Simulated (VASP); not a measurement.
# GaC18 in VASP: single point with PBE

Aim: the single point of GaC18 with PBE.

Everything below comes from runs of VASP 6.6.1. Logs are shortened: lines on timing, memory, paths and dates and some standing lists are left out, and cuts for length are marked.

### Step 1. The cell of the first run

The cell holds a slab with vacuum, 19 atoms: a = 7.398 Å, b = 7.398 Å, c = 13.000 Å, α = 90.00°, β = 90.00°, γ = 120.00°.

### Step 2. Single point, PBE, collinear spin, zero start

INCAR

```
SYSTEM = GaC18
  PREC = Accurate
  ENCUT = 520
  EDIFF = 1E-7
  ISMEAR = -1
  SIGMA = 0.02
  LREAL = Auto
  LASPH = .TRUE.
  NELM = 150
  ALGO = Normal
  ISIF = 2
  LWAVE = .FALSE.
  LCHARG = .TRUE.
  ISPIN = 2
  MAGMOM = 0 0 0 0 0 0 0 0 0 0 0 0 0 0 0 0 0 0 0
  LORBIT = 11
  GGA = PE
  LELF = .TRUE.
  LVHAR = .TRUE.
  NBANDS = 62
```

KPOINTS

```
Automatic mesh
0
G
  2 2 1
  0 0 0
```

POSCAR

```
GaC18
1.0
    7.3980000000      0.0000000000      0.0000000000
   -3.6990000000      6.4068560000      0.0000000000
    0.0000000000      0.0000000000     13.0000000000
C Ga
18 1
Direct
   -0.0044318840     -0.0086850711      0.0759985385
    0.2173062933      0.1013898237      0.0762366923
   -0.0054205792      0.3241628967      0.0762055385
    0.2164934429      0.4351426035      0.0765180000
   -0.0043935127      0.6579907524      0.0760133077
    0.2173321638      0.7696043114      0.0761724615
    0.3289693055     -0.0086850711      0.0759984615
    0.5511639782      0.1024293351      0.0760099231
    0.3282827585      0.3233422134      0.0765001538
    0.5518714400      0.4351424474      0.0765182308
    0.3282944986      0.6586736146      0.0764899231
    0.5518273545      0.7704324867      0.0764553846
    0.6627743619     -0.0076734985      0.0761773077
    0.8844874231      0.1024290229      0.0760096923
    0.6628052355      0.3241630528      0.0762050769
    0.8845081995      0.4357947174      0.0759899231
    0.6636011613      0.6586729903      0.0764893077
    0.8854943489      0.7696039992      0.0761723077
    0.4401355659      0.5470464765      0.2432248462
```

Potentials or basis: VASP PAW PBE potentials, release 64 (C, Ga_d).

On the command line:

```console
$ cat potpaw_PBE.64/C/POTCAR potpaw_PBE.64/Ga_d/POTCAR > POTCAR
$ mpirun -np 1 vasp_std > vasp.out
```

OUTCAR:

```text
SYSTEM = GaC18
   PREC = Accurate
   ENCUT = 520
   EDIFF = 1E-7
   ISMEAR = -1
   LREAL = Auto
   LASPH = .TRUE.
   NELM = 150
   ISIF = 2
   ISPIN = 2
   LORBIT = 11
   GGA = PE

 ion  position               nearest neighbor table
   1  0.996  0.991  0.076-  18 1.42   2 1.42  14 1.42
   2  0.217  0.101  0.076-   7 1.42   1 1.42   9 1.42
   3  0.995  0.324  0.076-  16 1.42  14 1.42   4 1.42
   4  0.216  0.435  0.077-   3 1.42  11 1.43   9 1.43
   5  0.996  0.658  0.076-  18 1.42   6 1.42  16 1.42
   6  0.217  0.770  0.076-   7 1.42   5 1.42  11 1.42
[... 10 lines left out ...]
  17  0.664  0.659  0.076-  18 1.42  10 1.43  12 1.43
  18  0.885  0.770  0.076-   1 1.42   5 1.42  17 1.42
  19  0.440  0.547  0.243-

  LATTYP: Found a hexagonal cell.
 ALAT       =     7.3980000000
 C/A-ratio  =     1.7572316842

  Lattice vectors:

 A1 = (   7.3980000000,   0.0000000000,   0.0000000000)
 A2 = (  -3.6990000000,   6.4068560000,   0.0000000000)
 A3 = (   0.0000000000,   0.0000000000,  13.0000000000)

Analysis of symmetry for initial positions (statically):
=====================================================================
 Subroutine PRICEL returns:
 Original cell was already a primitive cell.

 Routine SETGRP: Setting up the symmetry group for a
 hexagonal supercell.

 Subroutine GETGRP returns: Found  2 space group operations
 (whereof  1 operations were pure point group operations)
 out of a pool of 24 trial point group operations.

The static configuration has the point symmetry C_1 .
 The point group associated with its full space group is C_1h.

Analysis of symmetry for dynamics (positions and initial velocities):
=====================================================================
 Subroutine PRICEL returns:
 Original cell was already a primitive cell.

 Routine SETGRP: Setting up the symmetry group for a
 hexagonal supercell.

 Subroutine GETGRP returns: Found  2 space group operations
 (whereof  1 operations were pure point group operations)
 out of a pool of 24 trial point group operations.

The dynamic configuration has the point symmetry C_1 .
 The point group associated with its full space group is C_1h.

Analysis of structural, dynamic, and magnetic symmetry:
=====================================================================
 Subroutine PRICEL returns:
 Original cell was already a primitive cell.

 Routine SETGRP: Setting up the symmetry group for a
 hexagonal supercell.

 Subroutine GETGRP returns: Found  2 space group operations
 (whereof  1 operations were pure point group operations)
 out of a pool of 24 trial point group operations.

The overall configuration has the point symmetry C_1 .
 The point group associated with its full space group is C_1h.

 Subroutine INISYM returns: Found  2 space group operations
 (whereof  1 operations are pure point group operations),
 and found     1 'primitive' translations

----------------------------------------------------------------------------------------

                                     Primitive cell

  volume of cell :     616.1730

  direct lattice vectors                    reciprocal lattice vectors
     7.398000000  0.000000000  0.000000000     0.135171668  0.078041398  0.000000000
    -3.699000000  6.406856000  0.000000000     0.000000000  0.156082796  0.000000000
     0.000000000  0.000000000 13.000000000     0.000000000  0.000000000  0.076923077

  length of vectors
     7.398000000  7.398000054 13.000000000     0.156082797  0.156082796  0.076923077

  position of ions in fractional coordinates (direct lattice)
     0.995568116  0.991314929  0.075998539
     0.217306293  0.101389824  0.076236692
     0.994579421  0.324162897  0.076205538
     0.216493443  0.435142603  0.076518000
     0.995606487  0.657990752  0.076013308
     0.217332164  0.769604311  0.076172462
[... 11 lines left out ...]
     0.885494349  0.769603999  0.076172308
     0.440135566  0.547046477  0.243224846

  ion indices of the primitive-cell ions
   primitive index   ion index
                 1           1
                 2           2
                 3           3
                 4           4
                 5           5
                 6           6
[... 11 lines left out ...]
                18          18
                19          19

----------------------------------------------------------------------------------------

 KPOINTS: Automatic mesh

Automatic generation of k-mesh.
 Grid dimensions read from file:
 generate k-points for:    2    2    1

 Generating k-lattice:

  Cartesian coordinates                     Fractional coordinates (reciprocal lattice)
     0.067585834  0.039020699  0.000000000     0.500000000 -0.000000000  0.000000000
     0.000000000  0.078041398  0.000000000     0.000000000  0.500000000  0.000000000
     0.000000000  0.000000000  0.076923077     0.000000000  0.000000000  1.000000000

  Length of vectors
     0.078041399  0.078041398  0.076923077

  Shift w.r.t. Gamma in fractional coordinates (k-lattice)
     0.000000000  0.000000000  0.000000000

 Subroutine IBZKPT returns following result:
 ===========================================

 Found      3 irreducible k-points:

 Following reciprocal coordinates:
            Coordinates               Weight
  0.000000  0.000000  0.000000      1.000000
  0.500000  0.000000  0.000000      2.000000
  0.000000  0.500000  0.000000      1.000000
   k-points           NKPTS =      3   k-points in BZ     NKDIM =      3   number of bands    NBANDS=     62
   number of dos      NEDOS =    301   number of ions     NIONS =     19
   total plane-waves  NPLWV = 307328
   dimension x,y,z NGX =    56 NGY =   56 NGZ =   98
   dimension x,y,z NGXF=   112 NGYF=  112 NGZF=  196
   ions per type =              18   1
   NGX,Y,Z   is equivalent  to a cutoff of  12.58, 12.58, 12.53 a.u.
   NGXF,Y,Z  is equivalent  to a cutoff of  25.17, 25.17, 25.06 a.u.
 SYSTEM =  GaC18
   PREC   = accura    normal or accurate (medium, high low for compatibility)
   ISTART =      0    job   : 0-new  1-cont  2-samecut
   ICHARG =      2    charge: 1-file 2-atom 10-const
   ISPIN  =      2    spin polarized calculation?
   LNONCOLLINEAR =      F non collinear calculations
   LSORBIT =      F    spin-orbit coupling
   LASPH  =      T    aspherical Exc in radial PAW
   ENCUT  =  520.0 eV  38.22 Ry    6.18 a.u.  13.76 13.76 24.17*2*pi/ulx,y,z
   NELM   =    150;   NELMIN=  2; NELMDL= -5     # of ELM steps
   EDIFF  = 0.1E-06   stopping-criterion for ELM
   LREAL  =      T    real-space projection
   EDIFFG = 0.1E-05   stopping-criterion for IOM
   NSW    =      0    number of steps for IOM
   IBRION =     -1    ionic relax: 0-MD 1-quasi-New 2-CG
   NFREE  =      0    steps in history (QN), initial steepest desc. (CG)
   ISIF   =      2    stress and relaxation
   ISYM   =      2    0-nonsym 1-usesym 2-fastsym
   POTIM  = 0.5000    time-step for ionic-motion
   TEBEG  =    0.0;   TEEND  =   0.0 temperature during run
   PSTRESS=    0.0 pullay stress
   NELECT =      85.0000    total number of electrons
   NUPDOWN=      -1.0000    fix difference up-down
   EMIN   =  10.00;   EMAX   =-10.00  energy-range for DOS
   EFERMI =   0.00;   METHOD = LEGACY
   ISMEAR =    -1;   SIGMA  =   0.02  broadening in eV -4-tet -1-fermi 0-gaus
   EFERMI_NEDOS =   21; number of points for ismear=-14 and -15
   IALGO  =     38    algorithm
   IMIX   =      4    mixing-type and parameters
     AMIX     =   0.40;   BMIX     =  1.00
     AMIX_MAG =   1.60;   BMIX_MAG =  1.00
  volume/ion in A,a.u.               =      32.43       218.85
  Fermi-wavevector in a.u.,A,eV,Ry     =   0.845889  1.598499  9.735362  0.715529
  Thomas-Fermi vector in A             =   1.961149
   LORBIT       =     11    0 simple, 1 ext, 2 COOP (PROOUT), +10 PAW based schemes
   GGA     = PE    functional components
   LHFCALC =     F    Hartree Fock is set to
   AEXX    =    0.0000 exact exchange contribution
   IVDW    =     0    specifies the selected vdW correction
   LEPSILON=     F    determine dielectric tensor
   LRPA    =     F    only Hartree local field effects (RPA)
 spin polarized calculation
  energy-cutoff  :      520.00
  volume of cell :      616.17
 maximum number of plane-waves:     16651
 NGX is ok and might be reduce to    56

 number of electron      85.0000002 magnetization       0.0000000

 number of electron      85.0000002 magnetization      -0.0000000

 Free energy of the ion-electron system (eV)
  ---------------------------------------------------
  ext. energy  EPLUGINS =         0.00000000
  ---------------------------------------------------
  free energy    TOTEN  =      -167.37321120 eV

  energy without entropy =     -167.37321120  energy(sigma->0) =     -167.37321120

 E-fermi :  -0.8276     XC(G=0):  -3.8086

 val. band max:       -1.3188276433   @ k =   0.0000   0.0000   0.0000
 cond. band min:       0.1598994271   @ k =   0.0000   0.5000   0.0000
 fundamental gap:      1.4787270704
 Fermi energy:        -0.8276019957

 spin component 1

 k-point     1 :       0.0000    0.0000    0.0000
  band No.  band energies     occupation
      1     -20.8106      1.00000
      2     -18.4319      1.00000
      3     -18.2872      1.00000
      4     -18.2857      1.00000
      5     -18.0778      1.00000
      6     -18.0774      1.00000
[... 46 lines left out ...]
     53       3.4679      0.00000
     54       3.7120      0.00000

 k-point     2 :       0.5000    0.0000    0.0000
  band No.  band energies     occupation
      1     -20.2654      1.00000
      2     -20.0395      1.00000
      3     -18.8463      1.00000
      4     -18.8230      1.00000
      5     -16.9823      1.00000
      6     -16.9447      1.00000
[... 46 lines left out ...]
     53       3.5336      0.00000
     54       3.6209      0.00000

 k-point     3 :       0.0000    0.5000    0.0000
  band No.  band energies     occupation
      1     -20.2658      1.00000
      2     -20.0390      1.00000
      3     -18.8461      1.00000
      4     -18.8234      1.00000
      5     -16.9822      1.00000
      6     -16.9447      1.00000
[... 46 lines left out ...]
     53       3.5336      0.00000
     54       3.6208      0.00000
 Fermi energy:        -0.8276019957

 spin component 2

 k-point     1 :       0.0000    0.0000    0.0000
  band No.  band energies     occupation
      1     -20.8106      1.00000
      2     -18.4319      1.00000
      3     -18.2872      1.00000
      4     -18.2857      1.00000
      5     -18.0778      1.00000
      6     -18.0774      1.00000
[... 46 lines left out ...]
     53       3.4679      0.00000
     54       3.7120      0.00000

 k-point     2 :       0.5000    0.0000    0.0000
  band No.  band energies     occupation
      1     -20.2654      1.00000
      2     -20.0395      1.00000
      3     -18.8463      1.00000
      4     -18.8230      1.00000
      5     -16.9823      1.00000
      6     -16.9447      1.00000
[... 46 lines left out ...]
     53       3.5335      0.00000
     54       3.6208      0.00000

 k-point     3 :       0.0000    0.5000    0.0000
  band No.  band energies     occupation
      1     -20.2658      1.00000
      2     -20.0390      1.00000
      3     -18.8461      1.00000
      4     -18.8234      1.00000
      5     -16.9822      1.00000
      6     -16.9447      1.00000
[... 46 lines left out ...]
     53       3.5336      0.00000
     54       3.6208      0.00000
 [bands above 54 left out]

------------------------ aborting loop because EDIFF is reached ----------------------------------------

  FORCE on cell =-STRESS in cart. coord.  units (eV):
  Direction    XX          YY          ZZ          XY          YZ          ZX
  --------------------------------------------------------------------------------------
  -------------------------------------------------------------------------------------
  Total        5.2718196      5.2715949     -0.0667576      0.0000000     -0.0093954      0.0000000
  in kB       13.7078228     13.7072385     -0.1735836      0.0000000     -0.0244301      0.0000000
  external PRESSURE =       9.0804926 kB  Pullay stress =       0.0000000 kB

 VOLUME and BASIS-vectors are now :
 -----------------------------------------------------------------------------
  energy-cutoff  :      520.00
  volume of cell :      616.17
      direct lattice vectors                 reciprocal lattice vectors
     7.398000000  0.000000000  0.000000000     0.135171668  0.078041398  0.000000000
    -3.699000000  6.406856000  0.000000000     0.000000000  0.156082796  0.000000000
     0.000000000  0.000000000 13.000000000     0.000000000  0.000000000  0.076923077

 POSITION                                       TOTAL-FORCE (eV/Angst)
 -----------------------------------------------------------------------------------
      3.69834      6.35121      0.98798         0.004836      0.008546      0.004158
      1.23259      0.64959      0.99108        -0.000000      0.007517     -0.011079
      6.15882      2.07686      0.99067         0.003590     -0.002438     -0.005176
     -0.00797      2.78790      0.99473         0.003278     -0.016715     -0.003794
      4.93159      4.21565      0.98817        -0.000000      0.002269     -0.001183
     -1.23894      4.93074      0.99024        -0.002195      0.001354     -0.000002
[... 11 lines left out ...]
      3.70412      4.93074      0.99024         0.002195      0.001354     -0.000002
      1.23260      3.50485      3.16192        -0.000000     -0.000427      0.016787
 -----------------------------------------------------------------------------------
    total drift:                                0.029802     -0.020241     -0.000736

  FREE ENERGIE OF THE ION-ELECTRON SYSTEM (eV)
  ---------------------------------------------------
  free  energy   TOTEN  =      -167.3732111953 eV

  energy  without entropy=     -167.3732111952  energy(sigma->0) =     -167.37321120

 total charge

# of ion       s       p       d       tot
------------------------------------------
    1        0.862   1.795   0.000   2.656
    2        0.861   1.801   0.000   2.661
    3        0.861   1.801   0.000   2.662
    4        0.861   1.786   0.000   2.646
    5        0.862   1.795   0.000   2.656
    6        0.861   1.801   0.000   2.662
[... 11 lines left out ...]
   18        0.861   1.801   0.000   2.662
   19        1.219   0.247   9.946  11.412
--------------------------------------------------
tot         16.718  32.537   9.946  59.202

 magnetization (x)

# of ion       s       p       d       tot
------------------------------------------
    1        0.000   0.000   0.000   0.000
    2        0.000   0.000   0.000   0.000
    3        0.000  -0.000   0.000  -0.000
    4        0.000   0.000   0.000   0.000
    5        0.000   0.000   0.000   0.000
    6        0.000  -0.000   0.000   0.000
[... 11 lines left out ...]
   18        0.000  -0.000   0.000   0.000
   19        0.000  -0.000  -0.000  -0.000
--------------------------------------------------
tot          0.000  -0.000  -0.000   0.000
```

It took 15 min on 1 thread of Oxide Virtual Turin-like, shared host; peak memory 0.89 GiB.

Results:

- Free energy: -167.3732 eV
- Largest force: 0.018 eV/Å
- Net moment: 0.00 μB per cell
- Valence electrons inside the program's atomic spheres: C 2.66, 2.65 (each value once); Ga 11.41

Forces on the atoms (eV/Å):
```
C    0.005  0.009  0.004
C    0.000  0.008 -0.011
C    0.004 -0.002 -0.005
C    0.003 -0.017 -0.004
C    0.000  0.002 -0.001
C   -0.002  0.001  0.000
C   -0.005  0.009  0.004
C   -0.006  0.006  0.000
C    0.000 -0.017  0.006
C   -0.003 -0.017 -0.004
C   -0.005  0.003 -0.004
C    0.000  0.000  0.002
C    0.000  0.003 -0.003
C    0.006  0.006  0.000
C   -0.004 -0.002 -0.005
C    0.000  0.005  0.007
C    0.005  0.003 -0.004
C    0.002  0.001  0.000
Ga   0.000  0.000  0.017
```

Levels at points of the mesh, in eV from the Fermi level:
Spin up:
| k point | band 39 | band 40 | band 41 | band 42 | band 43 | band 44 | band 45 | band 46 |
| --- | --- | --- | --- | --- | --- | --- | --- | --- |
| (0.00, 0.00, 0.00) | -3.41 | -3.41 | -0.68 | -0.68 | -0.49 | -0.49 | 1.70 | 1.70 |
| (0.50, 0.00, 0.00) | -3.33 | -3.09 | -2.97 | -2.79 | 0.99 | 1.22 | 1.30 | 1.60 |
| (0.00, 0.50, 0.00) | -3.33 | -3.09 | -2.97 | -2.79 | 0.99 | 1.22 | 1.30 | 1.60 |
Spin down:
```csv
k point,band 40,band 41,band 42,band 43,band 44,band 45
"(0.00, 0.00, 0.00)",-3.41,-0.68,-0.68,-0.49,-0.49,1.70
"(0.50, 0.00, 0.00)",-3.09,-2.97,-2.79,0.99,1.22,1.30
"(0.00, 0.50, 0.00)",-3.09,-2.97,-2.79,0.99,1.22,1.30
```

Caveat: the k points lie up to 0.49 Å⁻¹ apart; there is no dipole correction, which matters where the two faces differ; no moment was typed at the start, so none could form.
